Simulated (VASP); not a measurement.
# GaP in VASP: notebook, part 2 of 2

VASP 6.6.1. Earlier steps stand in the parts before.

## Step 3: Single point, PBE (uniaxial x strain +1.2%)

The input, INCAR:

```
  ALGO = Normal
  EDIFF = 1E-7
  ENCUT = 520
  GGA = PE
  ISIF = 2
  ISMEAR = -1
  LASPH = T
  LCHARG = F
  LREAL = F
  LWAVE = F
  NBANDS = 16
  NELM = 100
  PREC = Accurate
  SIGMA = 0.02
```

The input, KPOINTS:

```
k-points
0
Gamma
  8 8 8
```

The input, POSCAR:

```
GaP
1.0
    0.0000000000      2.7253992957      2.7253992957
    2.7586491671      0.0000000000      2.7253992957
    2.7586491671      2.7253992957      0.0000000000
Ga P
1 1
Direct
    0.0000000000      0.0000000000      0.0000000000
    0.2500000000      0.2500000000      0.2500000000
```

Potentials or basis: VASP PAW PBE potentials, release 64 (Ga_d, P).

Launch:

```sh
cat potpaw_PBE.64/Ga_d/POTCAR potpaw_PBE.64/P/POTCAR > POTCAR
mpirun -np 1 vasp_std > vasp.out
```

OUTCAR:

```text
EDIFF = 1E-7
   ENCUT = 520
   GGA = PE
   ISIF = 2
   ISMEAR = -1
   LASPH = T
   LREAL = F
   NELM = 100
   PREC = Accurate

 ion  position               nearest neighbor table
   1  0.000  0.000  0.000-   2 2.37   2 2.37   2 2.37   2 2.37
   2  0.250  0.250  0.250-   1 2.37   1 2.37   1 2.37   1 2.37

  LATTYP: Found a body centered tetragonal cell.
 ALAT       =     3.8542966469
 C/A-ratio  =     1.4314669678

  Lattice vectors:

 A1 = (   2.7586491671,   0.0000000000,   2.7253992957)
 A2 = (   2.7586491671,   0.0000000000,  -2.7253992957)
 A3 = (  -2.7586491671,   2.7253992957,   0.0000000000)

Analysis of symmetry for initial positions (statically):
=====================================================================
 Subroutine PRICEL returns:
 Original cell was already a primitive cell.

 Routine SETGRP: Setting up the symmetry group for a
 body centered tetragonal supercell.

 Subroutine GETGRP returns: Found  8 space group operations
 (whereof  8 operations were pure point group operations)
 out of a pool of 16 trial point group operations.

The static configuration has the point symmetry D_2d.

Analysis of symmetry for dynamics (positions and initial velocities):
=====================================================================
 Subroutine PRICEL returns:
 Original cell was already a primitive cell.

 Routine SETGRP: Setting up the symmetry group for a
 body centered tetragonal supercell.

 Subroutine GETGRP returns: Found  8 space group operations
 (whereof  8 operations were pure point group operations)
 out of a pool of 16 trial point group operations.

The dynamic configuration has the point symmetry D_2d.

 Subroutine INISYM returns: Found  8 space group operations
 (whereof  8 operations are pure point group operations),
 and found     1 'primitive' translations

----------------------------------------------------------------------------------------

                                     Primitive cell

  volume of cell :      40.9814

  direct lattice vectors                    reciprocal lattice vectors
     0.000000000  2.725399296  2.725399296    -0.181248129  0.183459356  0.183459356
     2.758649167  0.000000000  2.725399296     0.181248129 -0.183459356  0.183459356
     2.758649167  2.725399296  0.000000000     0.181248129  0.183459356 -0.183459356

  length of vectors
     3.854296647  3.877879130  3.877879130     0.316489423  0.316489423  0.316489423

  position of ions in fractional coordinates (direct lattice)
     0.000000000  0.000000000  0.000000000
     0.250000000  0.250000000  0.250000000

  ion indices of the primitive-cell ions
   primitive index   ion index
                 1           1
                 2           2

----------------------------------------------------------------------------------------

 KPOINTS: k-points

Automatic generation of k-mesh.
 Grid dimensions read from file:
 generate k-points for:    8    8    8

 Generating k-lattice:

  Cartesian coordinates                     Fractional coordinates (reciprocal lattice)
    -0.022656016  0.022932420  0.022932420     0.125000000  0.000000000  0.000000000
     0.022656016 -0.022932420  0.022932420     0.000000000  0.125000000  0.000000000
     0.022656016  0.022932420 -0.022932420     0.000000000  0.000000000  0.125000000

  Length of vectors
     0.039561178  0.039561178  0.039561178

  Shift w.r.t. Gamma in fractional coordinates (k-lattice)
     0.000000000  0.000000000  0.000000000

 Subroutine IBZKPT returns following result:
 ===========================================

 Found     59 irreducible k-points:

 Following reciprocal coordinates:
            Coordinates               Weight
  0.000000  0.000000  0.000000      1.000000
  0.125000  0.000000  0.000000      8.000000
  0.250000  0.000000  0.000000      8.000000
  0.375000  0.000000  0.000000      8.000000
  0.500000  0.000000  0.000000      4.000000
  0.125000  0.125000  0.000000      4.000000
[... 16 lines left out ...]
  0.250000  0.125000  0.125000      4.000000
  0.375000  0.125000  0.125000      8.000000
 [... further k-points ...]
   k-points           NKPTS =     59   k-points in BZ     NKDIM =     59   number of bands    NBANDS=     16
   number of dos      NEDOS =    301   number of ions     NIONS =      2
   total plane-waves  NPLWV =  27000
   dimension x,y,z NGX =    30 NGY =   30 NGZ =   30
   dimension x,y,z NGXF=    60 NGYF=   60 NGZF=   60
   ions per type =               1   1
   NGX,Y,Z   is equivalent  to a cutoff of  12.94, 12.86, 12.86 a.u.
   NGXF,Y,Z  is equivalent  to a cutoff of  25.88, 25.72, 25.72 a.u.
 SYSTEM =  unknown system
   PREC   = accura    normal or accurate (medium, high low for compatibility)
   ISTART =      0    job   : 0-new  1-cont  2-samecut
   ICHARG =      2    charge: 1-file 2-atom 10-const
   ISPIN  =      1    spin polarized calculation?
   LNONCOLLINEAR =      F non collinear calculations
   LSORBIT =      F    spin-orbit coupling
   LASPH  =      T    aspherical Exc in radial PAW
   ENCUT  =  520.0 eV  38.22 Ry    6.18 a.u.   7.17  7.21  7.21*2*pi/ulx,y,z
   NELM   =    100;   NELMIN=  2; NELMDL= -5     # of ELM steps
   EDIFF  = 0.1E-06   stopping-criterion for ELM
   LREAL  =      F    real-space projection
   EDIFFG = 0.1E-05   stopping-criterion for IOM
   NSW    =      0    number of steps for IOM
   IBRION =     -1    ionic relax: 0-MD 1-quasi-New 2-CG
   NFREE  =      0    steps in history (QN), initial steepest desc. (CG)
   ISIF   =      2    stress and relaxation
   ISYM   =      2    0-nonsym 1-usesym 2-fastsym
   POTIM  = 0.5000    time-step for ionic-motion
   TEBEG  =    0.0;   TEEND  =   0.0 temperature during run
   PSTRESS=    0.0 pullay stress
   NELECT =      18.0000    total number of electrons
   NUPDOWN=      -1.0000    fix difference up-down
   EMIN   =  10.00;   EMAX   =-10.00  energy-range for DOS
   EFERMI =   0.00;   METHOD = LEGACY
   ISMEAR =    -1;   SIGMA  =   0.02  broadening in eV -4-tet -1-fermi 0-gaus
   EFERMI_NEDOS =   21; number of points for ismear=-14 and -15
   IALGO  =     38    algorithm
   IMIX   =      4    mixing-type and parameters
     AMIX     =   0.40;   BMIX     =  1.00
     AMIX_MAG =   1.60;   BMIX_MAG =  1.00
  volume/ion in A,a.u.               =      20.49       138.28
  Fermi-wavevector in a.u.,A,eV,Ry     =   1.244429  2.351630 21.070026  1.548603
  Thomas-Fermi vector in A             =   2.378696
   LORBIT       =      0    0 simple, 1 ext, 2 COOP (PROOUT), +10 PAW based schemes
   GGA     = PE    functional components
   LHFCALC =     F    Hartree Fock is set to
   AEXX    =    0.0000 exact exchange contribution
   IVDW    =     0    specifies the selected vdW correction
   LEPSILON=     F    determine dielectric tensor
   LRPA    =     F    only Hartree local field effects (RPA)
 non-spin polarized calculation
  energy-cutoff  :      520.00
  volume of cell :       40.98
 maximum number of plane-waves:      1118
 NGX is ok and might be reduce to    30
   NGX = 15   NGY = 15   NGZ = 15

 number of electron      17.9999993 magnetization

 Free energy of the ion-electron system (eV)
  ---------------------------------------------------
  ext. energy  EPLUGINS =         0.00000000
  ---------------------------------------------------
  free energy    TOTEN  =        -9.12132060 eV

  energy without entropy =       -9.12132060  energy(sigma->0) =       -9.12132060

 E-fermi :   4.9729     XC(G=0):  -9.7771

 val. band max:        4.5507922225   @ k =   0.0000   0.0000   0.0000
 cond. band min:       6.1525335115   @ k =   0.3750   0.3750   0.0000
 fundamental gap:      1.6017412889
 Fermi energy:         4.9728822766

 k-point     1 :       0.0000    0.0000    0.0000
  band No.  band energies     occupation
      1     -10.0059      2.00000
      2     -10.0021      2.00000
      3     -10.0021      2.00000
      4      -9.9084      2.00000
      5      -9.9065      2.00000
      6      -7.8718      2.00000
[... 8 lines left out ...]
     15      14.1877      0.00000
     16      14.4074      0.00000
[... 419 lines left out ...]
 k-point    24 :       0.3750    0.1250    0.1250
  band No.  band energies     occupation
      1     -10.0597      2.00000
      2      -9.9830      2.00000
      3      -9.9823      2.00000
      4      -9.9112      2.00000
      5      -9.9015      2.00000
      6      -6.6941      2.00000
[... 8 lines left out ...]
     15      15.0685      0.00000
     16      15.7133      0.00000

 [... further k-points ...]

------------------------ aborting loop because EDIFF is reached ----------------------------------------

  FORCE on cell =-STRESS in cart. coord.  units (eV):
  Direction    XX          YY          ZZ          XY          YZ          ZX
  --------------------------------------------------------------------------------------
  -------------------------------------------------------------------------------------
  Total        0.2117252      0.4441821      0.4441821      0.0000000      0.0000000      0.0000000
  in kB        8.2774448     17.3654047     17.3654047      0.0000000      0.0000000      0.0000000
  external PRESSURE =      14.3360847 kB  Pullay stress =       0.0000000 kB

 VOLUME and BASIS-vectors are now :
 -----------------------------------------------------------------------------
  energy-cutoff  :      520.00
  volume of cell :       40.98
      direct lattice vectors                 reciprocal lattice vectors
     0.000000000  2.725399296  2.725399296    -0.181248129  0.183459356  0.183459356
     2.758649167  0.000000000  2.725399296     0.181248129 -0.183459356  0.183459356
     2.758649167  2.725399296  0.000000000     0.181248129  0.183459356 -0.183459356

 POSITION                                       TOTAL-FORCE (eV/Angst)
 -----------------------------------------------------------------------------------
      0.00000      0.00000      0.00000         0.000000     -0.000000     -0.000000
      1.37932      1.36270      1.36270        -0.000000      0.000000      0.000000
 -----------------------------------------------------------------------------------
    total drift:                                0.000001      0.000002      0.000002

  FREE ENERGIE OF THE ION-ELECTRON SYSTEM (eV)
  ---------------------------------------------------
  free  energy   TOTEN  =        -9.1213205986 eV

  energy  without entropy=       -9.1213205986  energy(sigma->0) =       -9.12132060
```

stdout:

```text
POSCAR found type information on POSCAR GaP
 POSCAR found :  2 types and       2 ions
 scaLAPACK will be used
 LDA part: xc-table for (Slater+PW92), standard interpolation
 POSCAR, INCAR and KPOINTS ok, starting setup
 FFT: planning ... GRIDC
 FFT: planning ... GRID_SOFT
 FFT: planning ... GRID
 WAVECAR not read
 entering main loop
```

Wall time 67 s (1 thread of Intel Xeon Platinum 8259CL at 2.50GHz (Skylake/Cascade Lake), shared host); peak memory 0.18 GiB.

What came out:

```yaml
Free_energy: -9.1213 eV
Pressure: 1.4 GPa
Band_gap_on_the_k_mesh: 1.60 eV, indirect (least direct gap 1.70 eV)
```

Levels at points of the mesh, in eV from the valence-band top:
```csv
k point,band 7,band 8,band 9,band 10,band 11,band 12
"(0.00, 0.00, 0.00)",-0.07,0.00,0.00,1.70,3.86,3.86
"(0.50, 0.00, 0.00)",-6.58,-1.17,-1.07,1.61,4.66,4.75
"(0.50, 0.50, 0.00)",-6.69,-2.69,-2.68,1.63,1.77,10.47
"(0.00, 0.50, 0.50)",-6.77,-2.61,-2.61,1.71,1.89,10.49
```

Caveat: the cell differs from its parent crystal (uniaxial x strain +1.2%). A k mesh can miss the band edges.
